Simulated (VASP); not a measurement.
Input of a VASP 6.6.1 run:

INCAR

```
SYSTEM = CsLiCr2Te2S3
PREC = Accurate ; ENCUT = 520
EDIFF = 1E-6 ; ISMEAR = -1
SIGMA = 0.05 ; LREAL = .False.
LASPH = .True. ; NELM = 150
ALGO = Normal ; ISIF = 2
LWAVE = .False. ; LCHARG = .False.
ISPIN = 2 ; MAGMOM = 0 0 3 3 0 0 0 0 0
LORBIT = 11 ; LMAXMIX = 4
GGA = PS ; IVDW = 12
NBANDS = 47
```

The input KPOINTS:

```
regular mesh
0
Gamma
  4 4 4
  0 0 0
```

File POSCAR:

```
CsLiCr2Te2S3
1.0
    3.2371058143      1.8689424238      6.1483996101
   -3.2371058143      1.8689424238      6.1483996101
    0.0000000000     -3.7378893160      6.1483982518
Cs Li Cr Te S
1 1 2 2 3
Direct
    0.0000000000      0.0000000000      0.0000000000
    0.5000000000      0.5000000000      0.5000000000
    0.7937695046      0.7937695046      0.7937695046
    0.2062304954      0.2062304954      0.2062304954
    0.6635295062      0.6635295062      0.6635295062
    0.3364704938      0.3364704938      0.3364704938
    0.1336736488      0.8663263512      0.5000000000
    0.5000000000      0.1336736488      0.8663263512
    0.8663263512      0.5000000000      0.1336736488
```

Potentials or basis: VASP PAW PBE potentials, release 64 (Cs_sv, Li_sv, Cr_pv, Te, S).

The run is started by

```console
$ cat potpaw_PBE.64/Cs_sv/POTCAR potpaw_PBE.64/Li_sv/POTCAR potpaw_PBE.64/Cr_pv/POTCAR potpaw_PBE.64/Te/POTCAR potpaw_PBE.64/S/POTCAR > POTCAR
$ mpirun -np 1 vasp_std > vasp.out
```

**Question.** Estimate the largest force.

**Answer.** 0.010 eV/Å.

**Question.** Estimate the net moment.

**Answer.** 4.00 μB per cell.

Forces on the atoms (eV/Å):
```
Cs   0.000  0.000  0.000
Li   0.000  0.000  0.000
Cr   0.000  0.000 -0.010
Cr   0.000  0.000  0.010
Te   0.000  0.000  0.008
Te   0.000  0.000 -0.008
S    0.000  0.000  0.000
S    0.000  0.000  0.000
S    0.000  0.000  0.000
```

Caveat: the PAW data sets were made with another functional, which shifts forces and pressure a little; the run started ferromagnetic, and an antiferromagnetic order may lie lower in energy.

The PBEsol+D3(BJ) single point behind this (9 atoms in its input) took 9.8 min on one MPI rank of Intel Xeon Platinum 8259CL (Skylake/Cascade Lake). The host was shared, so the time is rough.
